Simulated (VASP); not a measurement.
# Mn (Fmmm) in VASP: single point with PBE

Aim: the single point of Mn with PBE.

Everything below comes from runs of VASP 6.6.1. Logs are shortened: lines on timing, memory, paths and dates and some standing lists are left out, and cuts for length are marked.

## (1) The cell of the first run

The typed cell holds 2 atoms: a = 3.928 Å, b = 2.673 Å, c = 3.928 Å, α = 70.10°, β = 39.78°, γ = 70.11°.

## (2) Single point, PBE

Input file INCAR:

```
SYSTEM = Mn
ALGO = Normal
EDIFF = 1E-6
ENCUT = 680
GGA = PE
GGA_COMPAT = .False.
ISIF = 2
ISMEAR = 0
LASPH = .True.
LCHARG = .True.
LELF = .True.
LREAL = .False.
LVHAR = .True.
LWAVE = .False.
NBANDS = 22
NELM = 120
PREC = Accurate
SIGMA = 0.1
```

Input file KPOINTS:

```
k-points
0
Gamma
  8 8 8
  0 0 0
```

Input file POSCAR:

```
Mn
1.0
    0.0000000000      3.4430467377      1.8896405588
    1.8902424323      0.0000000000      1.8896405588
    1.8902424323      3.4430467377      0.0000000000
Mn
2
Direct
    0.1549506814      0.8450493186      0.1549506814
    0.8450493186      0.1549506814      0.8450493186
```

Potentials or basis: VASP PAW PBE potentials, release 64 (Mn_sv).

Command:

```bash
$ cat potpaw_PBE.64/Mn_sv/POTCAR > POTCAR
$ mpirun -np 1 vasp_std > vasp.out
```

OUTCAR:

```text
SYSTEM = Mn
   EDIFF = 1E-6
   ENCUT = 680
   GGA = PE
   ISIF = 2
   ISMEAR = 0
   LASPH = .True.
   LREAL = .False.
   NELM = 120
   PREC = Accurate

 ion  position               nearest neighbor table
   1  0.155  0.845  0.155-   2 2.13   2 2.30   2 2.30   2 2.30   2 2.30
   2  0.845  0.155  0.845-   1 2.13   1 2.30   1 2.30   1 2.30   1 2.30

  LATTYP: Found a face centered orthorhombic cell.
 ALAT       =     3.7792811176
 B/A-ratio  =     1.0003185122
 C/A-ratio  =     1.8220643718

  Lattice vectors:

 A1 = (   1.8902424323,   3.4430467377,   0.0000000000)
 A2 = (   0.0000000000,   3.4430467377,   1.8896405588)
 A3 = (   1.8902424323,   0.0000000000,   1.8896405588)

Analysis of symmetry for initial positions (statically):
=====================================================================
 Subroutine PRICEL returns:
 Original cell was already a primitive cell.

 Routine SETGRP: Setting up the symmetry group for a
 face centered orthorhombic supercell.

 Subroutine GETGRP returns: Found  8 space group operations
 (whereof  8 operations were pure point group operations)
 out of a pool of  8 trial point group operations.

The static configuration has the point symmetry D_2h.

Analysis of symmetry for dynamics (positions and initial velocities):
=====================================================================
 Subroutine PRICEL returns:
 Original cell was already a primitive cell.

 Routine SETGRP: Setting up the symmetry group for a
 face centered orthorhombic supercell.

 Subroutine GETGRP returns: Found  8 space group operations
 (whereof  8 operations were pure point group operations)
 out of a pool of  8 trial point group operations.

The dynamic configuration has the point symmetry D_2h.

 Subroutine INISYM returns: Found  8 space group operations
 (whereof  8 operations are pure point group operations),
 and found     1 'primitive' translations

----------------------------------------------------------------------------------------

                                     Primitive cell

  volume of cell :      24.5963

  direct lattice vectors                    reciprocal lattice vectors
     0.000000000  3.443046738  1.889640559    -0.264516335  0.145220219  0.264600586
     1.890242432  0.000000000  1.889640559     0.264516335 -0.145220219  0.264600586
     1.890242432  3.443046738  0.000000000     0.264516335  0.145220219 -0.264600586

  length of vectors
     3.927507133  2.672780929  3.927796748     0.401336858  0.401336858  0.401336858

  position of ions in fractional coordinates (direct lattice)
     0.154950681  0.845049319  0.154950681
     0.845049319  0.154950681  0.845049319

  ion indices of the primitive-cell ions
   primitive index   ion index
                 1           1
                 2           2

----------------------------------------------------------------------------------------

 KPOINTS: k-points

Automatic generation of k-mesh.
 Grid dimensions read from file:
 generate k-points for:    8    8    8

 Generating k-lattice:

  Cartesian coordinates                     Fractional coordinates (reciprocal lattice)
    -0.033064542  0.018152527  0.033075073     0.125000000  0.000000000  0.000000000
     0.033064542 -0.018152527  0.033075073     0.000000000  0.125000000  0.000000000
     0.033064542  0.018152527 -0.033075073     0.000000000  0.000000000  0.125000000

  Length of vectors
     0.050167107  0.050167107  0.050167107

  Shift w.r.t. Gamma in fractional coordinates (k-lattice)
     0.000000000  0.000000000  0.000000000

 Subroutine IBZKPT returns following result:
 ===========================================

 Found     95 irreducible k-points:

 Following reciprocal coordinates:
            Coordinates               Weight
  0.000000  0.000000  0.000000      1.000000
  0.125000  0.000000  0.000000      8.000000
  0.250000  0.000000  0.000000      8.000000
  0.375000  0.000000  0.000000      8.000000
  0.500000  0.000000  0.000000      4.000000
  0.125000  0.125000  0.000000      2.000000
[... 16 lines left out ...]
  0.250000  0.000000  0.125000      8.000000
  0.375000  0.000000  0.125000      8.000000
 [... further k-points ...]
   k-points           NKPTS =     95   k-points in BZ     NKDIM =     95   number of bands    NBANDS=     22
   number of dos      NEDOS =    301   number of ions     NIONS =      2
   total plane-waves  NPLWV =  31104
   dimension x,y,z NGX =    36 NGY =   24 NGZ =   36
   dimension x,y,z NGXF=    72 NGYF=   48 NGZF=   72
   ions per type =               2
   NGX,Y,Z   is equivalent  to a cutoff of  15.24, 14.93, 15.24 a.u.
   NGXF,Y,Z  is equivalent  to a cutoff of  30.48, 29.86, 30.47 a.u.
 SYSTEM =  Mn
   PREC   = accura    normal or accurate (medium, high low for compatibility)
   ISTART =      0    job   : 0-new  1-cont  2-samecut
   ICHARG =      2    charge: 1-file 2-atom 10-const
   ISPIN  =      1    spin polarized calculation?
   LNONCOLLINEAR =      F non collinear calculations
   LSORBIT =      F    spin-orbit coupling
   LASPH  =      T    aspherical Exc in radial PAW
   ENCUT  =  680.0 eV  49.98 Ry    7.07 a.u.   8.35  5.68  8.35*2*pi/ulx,y,z
   NELM   =    120;   NELMIN=  2; NELMDL= -5     # of ELM steps
   EDIFF  = 0.1E-05   stopping-criterion for ELM
   LREAL  =      F    real-space projection
   EDIFFG = 0.1E-04   stopping-criterion for IOM
   NSW    =      0    number of steps for IOM
   IBRION =     -1    ionic relax: 0-MD 1-quasi-New 2-CG
   NFREE  =      0    steps in history (QN), initial steepest desc. (CG)
   ISIF   =      2    stress and relaxation
   ISYM   =      2    0-nonsym 1-usesym 2-fastsym
   POTIM  = 0.5000    time-step for ionic-motion
   TEBEG  =    0.0;   TEEND  =   0.0 temperature during run
   PSTRESS=    0.0 pullay stress
   NELECT =      30.0000    total number of electrons
   NUPDOWN=      -1.0000    fix difference up-down
   EMIN   =  10.00;   EMAX   =-10.00  energy-range for DOS
   EFERMI =   0.00;   METHOD = LEGACY
   ISMEAR =     0;   SIGMA  =   0.10  broadening in eV -4-tet -1-fermi 0-gaus
   EFERMI_NEDOS =   21; number of points for ismear=-14 and -15
   IALGO  =     38    algorithm
   IMIX   =      4    mixing-type and parameters
     AMIX     =   0.40;   BMIX     =  1.00
     AMIX_MAG =   1.60;   BMIX_MAG =  1.00
  volume/ion in A,a.u.               =      12.30        82.99
  Fermi-wavevector in a.u.,A,eV,Ry     =   1.749143  3.305401 41.627053  3.059502
  Thomas-Fermi vector in A             =   2.820113
   LORBIT       =      0    0 simple, 1 ext, 2 COOP (PROOUT), +10 PAW based schemes
   GGA     = PE    functional components
   LHFCALC =     F    Hartree Fock is set to
   AEXX    =    0.0000 exact exchange contribution
   IVDW    =     0    specifies the selected vdW correction
   LEPSILON=     F    determine dielectric tensor
   LRPA    =     F    only Hartree local field effects (RPA)
 non-spin polarized calculation
 Gauss-broadening in eV      SIGMA  =   0.10
  energy-cutoff  :      680.00
  volume of cell :       24.60
 maximum number of plane-waves:      1004
 NGX is ok and might be reduce to    36
   NGX = 17   NGY = 11   NGZ = 17

 number of electron      29.9999999 magnetization

 Free energy of the ion-electron system (eV)
  ---------------------------------------------------
  ext. energy  EPLUGINS =         0.00000000
  ---------------------------------------------------
  free energy    TOTEN  =       -17.02938249 eV

  energy without entropy =      -17.01187011  energy(sigma->0) =      -17.02062630

 E-fermi :  11.6915     XC(G=0): -13.1385

 val. band max:       11.6910205325   @ k =   0.2500   0.0000   0.0000
 cond. band min:      11.6949338373   @ k =  -0.2500   0.1250   0.0000
 fundamental gap:      0.0039133048
 Fermi energy:        11.6914981630

 k-point     1 :       0.0000    0.0000    0.0000
  band No.  band energies     occupation
      1     -67.5880      2.00000
      2     -67.2132      2.00000
      3     -36.7385      2.00000
      4     -36.2327      2.00000
      5     -36.2322      2.00000
      6     -35.9041      2.00000
[... 14 lines left out ...]
     21      23.2364      0.00000
     22      29.4161      0.00000

 k-point     2 :       0.1250    0.0000    0.0000
  band No.  band energies     occupation
      1     -67.5727      2.00000
      2     -67.2227      2.00000
      3     -36.7265      2.00000
      4     -36.2674      2.00000
      5     -36.2186      2.00000
      6     -35.9304      2.00000
[... 14 lines left out ...]
     21      23.5123      0.00000
     22      26.2547      0.00000

 k-point     3 :       0.2500    0.0000    0.0000
  band No.  band energies     occupation
      1     -67.5313      2.00000
      2     -67.2503      2.00000
      3     -36.7040      2.00000
      4     -36.3451      2.00000
      5     -36.1801      2.00000
      6     -35.9880      2.00000
[... 14 lines left out ...]
     21      21.3371      0.00000
     22      24.9309      0.00000

 k-point     4 :       0.3750    0.0000    0.0000
  band No.  band energies     occupation
      1     -67.4781      2.00000
      2     -67.2896      2.00000
      3     -36.6940      2.00000
      4     -36.4155      2.00000
      5     -36.1278      2.00000
      6     -36.0298      2.00000
[... 14 lines left out ...]
     21      17.7531      0.00000
     22      24.0028      0.00000

 k-point     5 :       0.5000    0.0000    0.0000
  band No.  band energies     occupation
      1     -67.4471      2.00000
      2     -67.3148      2.00000
      3     -36.6947      2.00000
      4     -36.4431      2.00000
      5     -36.0926      2.00000
      6     -36.0405      2.00000
[... 14 lines left out ...]
     21      16.4558      0.00000
     22      23.6813      0.00000

 k-point     6 :       0.1250    0.1250    0.0000
  band No.  band energies     occupation
      1     -67.5643      2.00000
      2     -67.2251      2.00000
      3     -36.7315      2.00000
      4     -36.2712      2.00000
      5     -36.2194      2.00000
      6     -35.9776      2.00000
[... 14 lines left out ...]
     21      23.2105      0.00000
     22      26.7811      0.00000

 k-point     7 :       0.2500    0.1250    0.0000
  band No.  band energies     occupation
      1     -67.5302      2.00000
      2     -67.2451      2.00000
      3     -36.7174      2.00000
      4     -36.3355      2.00000
      5     -36.1826      2.00000
      6     -36.0514      2.00000
[... 324 lines left out ...]
      6     -35.9931      2.00000
[... 14 lines left out ...]
     21      18.6706      0.00000
     22      21.9479      0.00000

 k-point    21 :       0.5000    0.5000    0.0000
  band No.  band energies     occupation
      1     -67.4254      2.00000
      2     -67.2944      2.00000
      3     -36.5875      2.00000
      4     -36.5001      2.00000
      5     -36.4954      2.00000
      6     -35.9936      2.00000
[... 14 lines left out ...]
     21      21.4736      0.00000
     22      21.9342      0.00000

 k-point    22 :       0.1250    0.0000    0.1250
  band No.  band energies     occupation
      1     -67.5752      2.00000
      2     -67.2265      2.00000
      3     -36.7000      2.00000
      4     -36.2470      2.00000
      5     -36.2465      2.00000
      6     -35.8893      2.00000
[... 14 lines left out ...]
     21      24.4834      0.00000
     22      28.0865      0.00000

 k-point    23 :       0.2500    0.0000    0.1250
  band No.  band energies     occupation
      1     -67.5485      2.00000
      2     -67.2480      2.00000
      3     -36.6583      2.00000
      4     -36.2912      2.00000
      5     -36.2439      2.00000
      6     -35.9080      2.00000
[... 14 lines left out ...]
     21      24.4432      0.00000
     22      26.1655      0.00000

 k-point    24 :       0.3750    0.0000    0.1250
  band No.  band energies     occupation
      1     -67.4995      2.00000
      2     -67.2830      2.00000
      3     -36.6386      2.00000
      4     -36.3596      2.00000
      5     -36.2109      2.00000
      6     -35.9738      2.00000
[... 14 lines left out ...]
     21      20.4229      0.00000
     22      26.8547      0.00000

 [... further k-points ...]
[... 5 lines left out ...]
  --------------------------------------------------------------------------------------
  -------------------------------------------------------------------------------------
  Total       -0.1716693     -0.1635893     -0.1693169      0.0000000      0.0000000      0.0000000
  in kB      -11.1823616    -10.6560384    -11.0291271      0.0000000      0.0000000      0.0000000
  external PRESSURE =     -10.9558423 kB  Pullay stress =       0.0000000 kB

 VOLUME and BASIS-vectors are now :
 -----------------------------------------------------------------------------
  energy-cutoff  :      680.00
  volume of cell :       24.60
      direct lattice vectors                 reciprocal lattice vectors
     0.000000000  3.443046738  1.889640559    -0.264516335  0.145220219  0.264600586
     1.890242432  0.000000000  1.889640559     0.264516335 -0.145220219  0.264600586
     1.890242432  3.443046738  0.000000000     0.264516335  0.145220219 -0.264600586

 POSITION                                       TOTAL-FORCE (eV/Angst)
 -----------------------------------------------------------------------------------
      1.89024      1.06700      1.88964         0.000000      0.035580      0.000000
      1.89024      5.81909      1.88964         0.000000     -0.035580      0.000000
 -----------------------------------------------------------------------------------
    total drift:                                0.000000      0.000000      0.000000

  FREE ENERGIE OF THE ION-ELECTRON SYSTEM (eV)
  ---------------------------------------------------
  free  energy   TOTEN  =       -17.0293824918 eV

  energy  without entropy=      -17.0118701051  energy(sigma->0) =      -17.02062630
```

Wall time 46 s (1 thread of Intel Xeon Platinum 8559C (Emerald Rapids), shared host); peak memory 0.21 GiB.

What came out:

```
Free energy            : -17.0294 eV
Pressure               : -1.1 GPa
Largest force          : 0.036 eV/Å
Band gap on the k mesh : zero (bands 15 and 16 overlap by 1.74 eV)
```

Forces on the atoms (eV/Å):
```
Mn   0.000  0.036  0.000
Mn   0.000 -0.036  0.000
```

Caveat: the run has no spin polarisation.
